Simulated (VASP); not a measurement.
# Cu (I4/mmm) in VASP: a series of runs

The runs below take Cu through single point, with r2SCAN.

All numbers are computed with VASP 6.6.1; they aren't measurements. Logs are shortened: lines on timing, memory, paths and dates and some standing lists are left out, and cuts for length are marked.

### Step 1. The cell of the first run

Symmetry: I4/mmm, No. 139, tetragonal system. The conventional cell has a = 2.886 Å, b = 2.886 Å, c = 2.752 Å, α = 90.00°, β = 90.00°, γ = 90.00°. Within 3.2 Å of Cu (site symmetry 4/mmm) lie 14 Cu at 2.46 to 2.89 Å.

### Step 2. Single point, r2SCAN

The input, POSCAR:

```
Cu
1.0
   -1.4427933200      1.4427933200      1.3760814500
    1.4427933200     -1.4427933200      1.3760814500
    1.4427933200      1.4427933200     -1.3760814500
Cu
1
Direct
    0.0000000000      0.0000000000      0.0000000000
```

The input, INCAR.step1:

```
SYSTEM = Cu
ALGO = Normal
EDIFF = 1E-4
ENCUT = 520
GGA = PE
ISMEAR = 0
LASPH = .TRUE.
LCHARG = .FALSE.
LREAL = .FALSE.
LWAVE = .TRUE.
NBANDS = 12
NELM = 60
PREC = Accurate
SIGMA = 0.02
```

The input, INCAR.step2:

```
SYSTEM = Cu
ALGO = Normal
EDIFF = 1E-6
ENCUT = 520
ISIF = 2
ISMEAR = 0
ISTART = 1
LASPH = .TRUE.
LCHARG = .FALSE.
LMIXTAU = .TRUE.
LREAL = .FALSE.
LWAVE = .FALSE.
METAGGA = R2SCAN
NBANDS = 12
NELM = 60
PREC = Accurate
SIGMA = 0.02
```

The input, KPOINTS:

```
k-points
0
G
  20 20 20
  0 0 0
```

Potentials or basis: VASP PAW PBE potentials, release 64 (Cu).

On the command line:

```sh
> cat potpaw_PBE.64/Cu/POTCAR > POTCAR
> cp INCAR.step1 INCAR
> mpirun -np 1 vasp_std > vasp.out
> cp INCAR.step2 INCAR
> mpirun -np 1 vasp_std > vasp.out
```

OUTCAR:

```text
SYSTEM = Cu
   EDIFF = 1E-6
   ENCUT = 520
   ISIF = 2
   ISMEAR = 0
   ISTART = 1
   LASPH = .TRUE.
   LREAL = .FALSE.
   METAGGA = R2SCAN
   NELM = 60
   PREC = Accurate

 ion  position               nearest neighbor table
   1  0.000  0.000  0.000-

  LATTYP: Found a body centered tetragonal cell.
 ALAT       =     2.8855866400
 C/A-ratio  =     0.9537620052

  Lattice vectors:

 A1 = (  -1.4427933200,   1.4427933200,   1.3760814500)
 A2 = (   1.4427933200,  -1.4427933200,   1.3760814500)
 A3 = (   1.4427933200,   1.4427933200,  -1.3760814500)

Analysis of symmetry for initial positions (statically):
=====================================================================
 Subroutine PRICEL returns:
 Original cell was already a primitive cell.

 Routine SETGRP: Setting up the symmetry group for a
 body centered tetragonal supercell.

 Subroutine GETGRP returns: Found 16 space group operations
 (whereof 16 operations were pure point group operations)
 out of a pool of 16 trial point group operations.

The static configuration has the point symmetry D_4h.

Analysis of symmetry for dynamics (positions and initial velocities):
=====================================================================
 Subroutine PRICEL returns:
 Original cell was already a primitive cell.

 Routine SETGRP: Setting up the symmetry group for a
 body centered tetragonal supercell.

 Subroutine GETGRP returns: Found 16 space group operations
 (whereof 16 operations were pure point group operations)
 out of a pool of 16 trial point group operations.

The dynamic configuration has the point symmetry D_4h.

 Subroutine INISYM returns: Found 16 space group operations
 (whereof 16 operations are pure point group operations),
 and found     1 'primitive' translations

----------------------------------------------------------------------------------------

                                     Primitive cell

  volume of cell :      11.4581

  direct lattice vectors                    reciprocal lattice vectors
    -1.442793320  1.442793320  1.376081450     0.000000000  0.346549983  0.363350585
     1.442793320 -1.442793320  1.376081450     0.346549983  0.000000000  0.363350585
     1.442793320  1.442793320 -1.376081450     0.346549983  0.346549983  0.000000000

  length of vectors
     2.461078074  2.461078074  2.461078074     0.502116060  0.502116060  0.490095685

  position of ions in fractional coordinates (direct lattice)
     0.000000000  0.000000000  0.000000000

  ion indices of the primitive-cell ions
   primitive index   ion index
                 1           1

----------------------------------------------------------------------------------------

 KPOINTS: k-points

Automatic generation of k-mesh.
 Grid dimensions read from file:
 generate k-points for:   20   20   20

 Generating k-lattice:

  Cartesian coordinates                     Fractional coordinates (reciprocal lattice)
     0.000000000  0.017327499  0.018167529     0.050000000 -0.000000000  0.000000000
     0.017327499  0.000000000  0.018167529    -0.000000000  0.050000000  0.000000000
     0.017327499  0.017327499  0.000000000     0.000000000  0.000000000  0.050000000

  Length of vectors
     0.025105803  0.025105803  0.024504784

  Shift w.r.t. Gamma in fractional coordinates (k-lattice)
     0.000000000  0.000000000  0.000000000

 Subroutine IBZKPT returns following result:
 ===========================================

 Found    641 irreducible k-points:

 Following reciprocal coordinates:
            Coordinates               Weight
  0.000000  0.000000  0.000000      1.000000
  0.050000 -0.000000  0.000000      8.000000
  0.100000 -0.000000  0.000000      8.000000
  0.150000 -0.000000  0.000000      8.000000
  0.200000 -0.000000  0.000000      8.000000
  0.250000 -0.000000  0.000000      8.000000
[... 16 lines left out ...]
 -0.400000  0.050000 -0.000000     16.000000
 -0.350000  0.050000  0.000000     16.000000
 [... further k-points ...]
   k-points           NKPTS =    641   k-points in BZ     NKDIM =    641   number of bands    NBANDS=     12
   number of dos      NEDOS =    301   number of ions     NIONS =      1
   total plane-waves  NPLWV =   5832
   dimension x,y,z NGX =    18 NGY =   18 NGZ =   18
   dimension x,y,z NGXF=    36 NGYF=   36 NGZF=   36
   ions per type =               1
   NGX,Y,Z   is equivalent  to a cutoff of  12.16, 12.16, 12.16 a.u.
   NGXF,Y,Z  is equivalent  to a cutoff of  24.32, 24.32, 24.32 a.u.
 SYSTEM =  Cu
   PREC   = accura    normal or accurate (medium, high low for compatibility)
   ISTART =      1    job   : 0-new  1-cont  2-samecut
   ICHARG =      0    charge: 1-file 2-atom 10-const
   ISPIN  =      1    spin polarized calculation?
   LNONCOLLINEAR =      F non collinear calculations
   LSORBIT =      F    spin-orbit coupling
   LASPH  =      T    aspherical Exc in radial PAW
   ENCUT  =  520.0 eV  38.22 Ry    6.18 a.u.   4.58  4.58  4.58*2*pi/ulx,y,z
   NELM   =     60;   NELMIN=  2; NELMDL=  0     # of ELM steps
   EDIFF  = 0.1E-05   stopping-criterion for ELM
   LREAL  =      F    real-space projection
   EDIFFG = 0.1E-04   stopping-criterion for IOM
   NSW    =      0    number of steps for IOM
   IBRION =     -1    ionic relax: 0-MD 1-quasi-New 2-CG
   NFREE  =      0    steps in history (QN), initial steepest desc. (CG)
   ISIF   =      2    stress and relaxation
   ISYM   =      2    0-nonsym 1-usesym 2-fastsym
   POTIM  = 0.5000    time-step for ionic-motion
   TEBEG  =    0.0;   TEEND  =   0.0 temperature during run
   PSTRESS=    0.0 pullay stress
   NELECT =      11.0000    total number of electrons
   NUPDOWN=      -1.0000    fix difference up-down
   EMIN   =  10.00;   EMAX   =-10.00  energy-range for DOS
   EFERMI =   0.00;   METHOD = LEGACY
   ISMEAR =     0;   SIGMA  =   0.02  broadening in eV -4-tet -1-fermi 0-gaus
   EFERMI_NEDOS =   21; number of points for ismear=-14 and -15
   IALGO  =     38    algorithm
   IMIX   =      4    mixing-type and parameters
     AMIX     =   0.40;   BMIX     =  1.00
     AMIX_MAG =   1.60;   BMIX_MAG =  1.00
  volume/ion in A,a.u.               =      11.46        77.32
  Fermi-wavevector in a.u.,A,eV,Ry     =   1.614984  3.051878 35.486359  2.608174
  Thomas-Fermi vector in A             =   2.709805
   LORBIT       =      0    0 simple, 1 ext, 2 COOP (PROOUT), +10 PAW based schemes
   METAGGA = R2SCAN    functional components
   LHFCALC =     F    Hartree Fock is set to
   AEXX    =    0.0000 exact exchange contribution
   IVDW    =     0    specifies the selected vdW correction
   LEPSILON=     F    determine dielectric tensor
   LRPA    =     F    only Hartree local field effects (RPA)
 non-spin polarized calculation
 Gauss-broadening in eV      SIGMA  =   0.02
  energy-cutoff  :      520.00
  volume of cell :       11.46
 maximum number of plane-waves:       327
   NGX =  9   NGY =  9   NGZ =  9

 number of electron      10.9999998 magnetization

 Free energy of the ion-electron system (eV)
  ---------------------------------------------------
  ext. energy  EPLUGINS =         0.00000000
  ---------------------------------------------------
  free energy    TOTEN  =       -10.78818155 eV

  energy without entropy =      -10.78804291  energy(sigma->0) =      -10.78811223

 E-fermi :   7.7711     XC(G=0): -13.9543

 val. band max:        7.7663469950   @ k =   0.5000   0.3000   0.0500
 cond. band min:       7.7745725935   @ k =   0.2000   0.1500   0.1500
 fundamental gap:      0.0082255985
 Fermi energy:         7.7711449081

 k-point     1 :       0.0000    0.0000    0.0000
  band No.  band energies     occupation
      1      -2.1316      2.00000
      2       4.3357      2.00000
      3       4.5290      2.00000
      4       4.5292      2.00000
      5       5.3993      2.00000
      6       5.6033      2.00000
      7      33.6236      0.00000
      8      33.6236      0.00000
      9      34.9406      0.00000
     10      37.9200      0.00000
     11      38.0968      0.00000
     12      38.0969      0.00000

 k-point     2 :       0.0500   -0.0000    0.0000
  band No.  band energies     occupation
      1      -2.0273      2.00000
      2       4.3433      2.00000
      3       4.5265      2.00000
      4       4.5404      2.00000
      5       5.3994      2.00000
      6       5.5880      2.00000
      7      32.9822      0.00000
      8      33.3420      0.00000
      9      34.1376      0.00000
     10      36.5842      0.00000
     11      36.9154      0.00000
     12      37.3615      0.00000

 k-point     3 :       0.1000   -0.0000    0.0000
  band No.  band energies     occupation
      1      -1.7175      2.00000
      2       4.3238      2.00000
      3       4.5144      2.00000
      4       4.6164      2.00000
      5       5.3987      2.00000
      6       5.5523      2.00000
      7      30.8889      0.00000
      8      32.6925      0.00000
      9      32.7479      0.00000
     10      34.8471      0.00000
     11      35.9029      0.00000
     12      37.0879      0.00000

 k-point     4 :       0.1500   -0.0000    0.0000
  band No.  band energies     occupation
      1      -1.2119      2.00000
      2       4.2482      2.00000
      3       4.4845      2.00000
      4       4.7850      2.00000
      5       5.3952      2.00000
      6       5.5225      2.00000
      7      28.1414      0.00000
      8      31.3757      0.00000
      9      31.8979      0.00000
     10      33.2461      0.00000
     11      35.0610      0.00000
     12      37.4934      0.00000

 k-point     5 :       0.2000   -0.0000    0.0000
  band No.  band energies     occupation
      1      -0.5317      2.00000
      2       4.1386      2.00000
      3       4.4384      2.00000
      4       5.0214      2.00000
      5       5.3944      2.00000
      6       5.5193      2.00000
      7      25.3071      0.00000
      8      30.0557      0.00000
      9      30.9208      0.00000
     10      31.9996      0.00000
     11      34.4102      0.00000
     12      38.2624      0.00000
[... 228 lines left out ...]
      1       2.4453      2.00000
      2       3.6297      2.00000
      3       5.4775      2.00000
      4       5.6120      2.00000
      5       6.1043      2.00000
      6       7.4287      2.00000
      7      12.9689      0.00000
      8      24.9380      0.00000
      9      26.0762      0.00000
     10      30.6051      0.00000
     11      33.8750      0.00000
     12      43.2219      0.00000

 k-point    22 :      -0.4500    0.0500   -0.0000
  band No.  band energies     occupation
      1       2.3640      2.00000
      2       3.6680      2.00000
      3       5.4710      2.00000
      4       5.4928      2.00000
      5       5.9100      2.00000
      6       6.7275      2.00000
      7      14.3486      0.00000
      8      25.1257      0.00000
      9      26.3925      0.00000
     10      30.7250      0.00000
     11      33.9700      0.00000
     12      43.4861      0.00000

 k-point    23 :      -0.4000    0.0500   -0.0000
  band No.  band energies     occupation
      1       2.1087      2.00000
      2       3.7400      2.00000
      3       5.0235      2.00000
      4       5.4849      2.00000
      5       5.6851      2.00000
      6       6.1910      2.00000
      7      16.3820      0.00000
      8      25.5436      0.00000
      9      26.9842      0.00000
     10      30.9518      0.00000
     11      34.1377      0.00000
     12      42.9447      0.00000

 k-point    24 :      -0.3500    0.0500    0.0000
  band No.  band energies     occupation
      1       1.5512      2.00000
      2       3.8393      2.00000
      3       4.5599      2.00000
      4       5.4511      2.00000
      5       5.5932      2.00000
      6       5.8431      2.00000
      7      18.7423      0.00000
      8      26.1668      0.00000
      9      27.8313      0.00000
     10      31.2869      0.00000
     11      34.4063      0.00000
     12      41.4171      0.00000

 [... further k-points ...]

------------------------ aborting loop because EDIFF is reached ----------------------------------------

  FORCE on cell =-STRESS in cart. coord.  units (eV):
  Direction    XX          YY          ZZ          XY          YZ          ZX
  --------------------------------------------------------------------------------------
  -------------------------------------------------------------------------------------
  Total        0.0793131      0.0793131      0.0438728      0.0000000      0.0000000     -0.0000000
  in kB       11.0902896     11.0902896      6.1347081      0.0000000      0.0000000     -0.0000000
  external PRESSURE =       9.4384291 kB  Pullay stress =       0.0000000 kB

 VOLUME and BASIS-vectors are now :
 -----------------------------------------------------------------------------
  energy-cutoff  :      520.00
  volume of cell :       11.46
      direct lattice vectors                 reciprocal lattice vectors
    -1.442793320  1.442793320  1.376081450     0.000000000  0.346549983  0.363350585
     1.442793320 -1.442793320  1.376081450     0.346549983  0.000000000  0.363350585
     1.442793320  1.442793320 -1.376081450     0.346549983  0.346549983  0.000000000

 POSITION                                       TOTAL-FORCE (eV/Angst)
 -----------------------------------------------------------------------------------
      0.00000      0.00000      0.00000        -0.000000      0.000000      0.000000
 -----------------------------------------------------------------------------------
    total drift:                                0.000000      0.000000      0.000000

  FREE ENERGIE OF THE ION-ELECTRON SYSTEM (eV)
  ---------------------------------------------------
  free  energy   TOTEN  =       -10.7881815515 eV

  energy  without entropy=      -10.7880429117  energy(sigma->0) =      -10.78811223
```

Wall time 4.2 min (1 thread of Intel Xeon Platinum 8259CL at 2.50GHz (Skylake/Cascade Lake), shared host); peak memory 0.19 GiB.

What came out:

```
Free energy            : -10.7882 eV
Pressure               : 0.9 GPa
Band gap on the k mesh : zero (an odd number of electrons rules out a gap without spin polarisation)
```

Stress tensor (GPa, compression positive):
```
1.11 0.00 0.00
0.00 1.11 0.00
0.00 0.00 0.61
```

Caveat: the PAW data sets were made with another functional, which shifts forces and pressure a little.

### Step 3. Single point, r2SCAN

POSCAR is that of step 2.

The input, INCAR.step1:

```
SYSTEM = Cu
ALGO     = Normal         ! electronic algorithm
EDIFF    = 1E-4           ! SCF threshold, eV
ENCUT    = 520            ! plane-wave cutoff, eV
GGA      = PE             ! functional
ISMEAR   = 0              ! smearing method
LASPH    = .TRUE.         ! aspherical terms in the spheres
LCHARG   = .FALSE.        ! write CHGCAR
LREAL    = .FALSE.        ! projectors in reciprocal space
LWAVE    = .TRUE.         ! write WAVECAR
NBANDS   = 12             ! bands
NELM     = 60             ! most SCF steps
PREC     = Accurate       ! precision mode
SIGMA    = 0.05           ! smearing width, eV
```

The input, INCAR.step2:

```
SYSTEM = Cu
ALGO     = Normal         ! electronic algorithm
EDIFF    = 1E-6           ! SCF threshold, eV
ENCUT    = 520            ! plane-wave cutoff, eV
ISIF     = 2              ! what is computed and relaxed
ISMEAR   = 0              ! smearing method
ISTART   = 1            
LASPH    = .TRUE.         ! aspherical terms in the spheres
LCHARG   = .FALSE.        ! write CHGCAR
LMIXTAU  = .TRUE.       
LREAL    = .FALSE.        ! projectors in reciprocal space
LWAVE    = .FALSE.        ! write WAVECAR
METAGGA  = R2SCAN         ! meta-GGA
NBANDS   = 12             ! bands
NELM     = 60             ! most SCF steps
PREC     = Accurate       ! precision mode
SIGMA    = 0.05           ! smearing width, eV
```

KPOINTS is that of step 2.

Potentials or basis: VASP PAW PBE potentials, release 64 (Cu).

On the command line:

```sh
> cat potpaw_PBE.64/Cu/POTCAR > POTCAR
> cp INCAR.step1 INCAR
> mpirun -np 1 vasp_std > vasp.out
> cp INCAR.step2 INCAR
> mpirun -np 1 vasp_std > vasp.out
```

OUTCAR:

```text
SYSTEM = Cu
   EDIFF = 1E-6
   ENCUT = 520
   ISIF = 2
   ISMEAR = 0
   ISTART = 1
   LASPH = .TRUE.
   LREAL = .FALSE.
   METAGGA = R2SCAN
   NELM = 60
   PREC = Accurate

 ion  position               nearest neighbor table
   1  0.000  0.000  0.000-

  LATTYP: Found a body centered tetragonal cell.
 ALAT       =     2.8855866400
 C/A-ratio  =     0.9537620052

  Lattice vectors:

 A1 = (  -1.4427933200,   1.4427933200,   1.3760814500)
 A2 = (   1.4427933200,  -1.4427933200,   1.3760814500)
 A3 = (   1.4427933200,   1.4427933200,  -1.3760814500)

Analysis of symmetry for initial positions (statically):
=====================================================================
 Subroutine PRICEL returns:
 Original cell was already a primitive cell.

 Routine SETGRP: Setting up the symmetry group for a
 body centered tetragonal supercell.

 Subroutine GETGRP returns: Found 16 space group operations
 (whereof 16 operations were pure point group operations)
 out of a pool of 16 trial point group operations.

[... 167 lines left out ...]
 k-point     1 :       0.0000    0.0000    0.0000
  band No.  band energies     occupation
      1      -2.1316      2.00000
      2       4.3357      2.00000
      3       4.5292      2.00000
      4       4.5294      2.00000
      5       5.3997      2.00000
      6       5.6034      2.00000
      7      33.6236      0.00000
      8      33.6237      0.00000
      9      34.9405      0.00000
     10      37.9199      0.00000
     11      38.0968      0.00000
     12      38.0969      0.00000
[... 331 lines left out ...]
 k-point    24 :      -0.3500    0.0500    0.0000
  band No.  band energies     occupation
      1       1.5512      2.00000
      2       3.8394      2.00000
      3       4.5600      2.00000
      4       5.4512      2.00000
      5       5.5935      2.00000
      6       5.8433      2.00000
      7      18.7423      0.00000
      8      26.1668      0.00000
      9      27.8313      0.00000
     10      31.2871      0.00000
     11      34.4062      0.00000
     12      41.4171      0.00000

 [... further k-points ...]

------------------------ aborting loop because EDIFF is reached ----------------------------------------

  FORCE on cell =-STRESS in cart. coord.  units (eV):
  Direction    XX          YY          ZZ          XY          YZ          ZX
  --------------------------------------------------------------------------------------
  -------------------------------------------------------------------------------------
  Total        0.0785428      0.0785428      0.0471309      0.0000000     -0.0000000     -0.0000000
  in kB       10.9825864     10.9825864      6.5902780      0.0000000     -0.0000000     -0.0000000
  external PRESSURE =       9.5184836 kB  Pullay stress =       0.0000000 kB

 VOLUME and BASIS-vectors are now :
 -----------------------------------------------------------------------------
  energy-cutoff  :      520.00
  volume of cell :       11.46
      direct lattice vectors                 reciprocal lattice vectors
    -1.442793320  1.442793320  1.376081450     0.000000000  0.346549983  0.363350585
     1.442793320 -1.442793320  1.376081450     0.346549983  0.000000000  0.363350585
     1.442793320  1.442793320 -1.376081450     0.346549983  0.346549983  0.000000000

 POSITION                                       TOTAL-FORCE (eV/Angst)
 -----------------------------------------------------------------------------------
      0.00000      0.00000      0.00000        -0.000000      0.000000     -0.000000
 -----------------------------------------------------------------------------------
    total drift:                                0.000000      0.000000      0.000000

  FREE ENERGIE OF THE ION-ELECTRON SYSTEM (eV)
  ---------------------------------------------------
  free  energy   TOTEN  =       -10.7885101879 eV

  energy  without entropy=      -10.7877903933  energy(sigma->0) =      -10.78815029
```

Wall time 4.3 min (1 thread of Intel Xeon Platinum 8259CL at 2.50GHz (Skylake/Cascade Lake), shared host); peak memory 0.19 GiB.

Results:

* Free energy: -10.7885 eV
* Pressure: 1.0 GPa
* Band gap on the k mesh: zero (an odd number of electrons rules out a gap without spin polarisation)

Stress tensor (GPa, compression positive):
```
1.10 0.00 0.00
0.00 1.10 0.00
0.00 0.00 0.66
```

Caveat: the PAW data sets were made with another functional, which shifts forces and pressure a little.
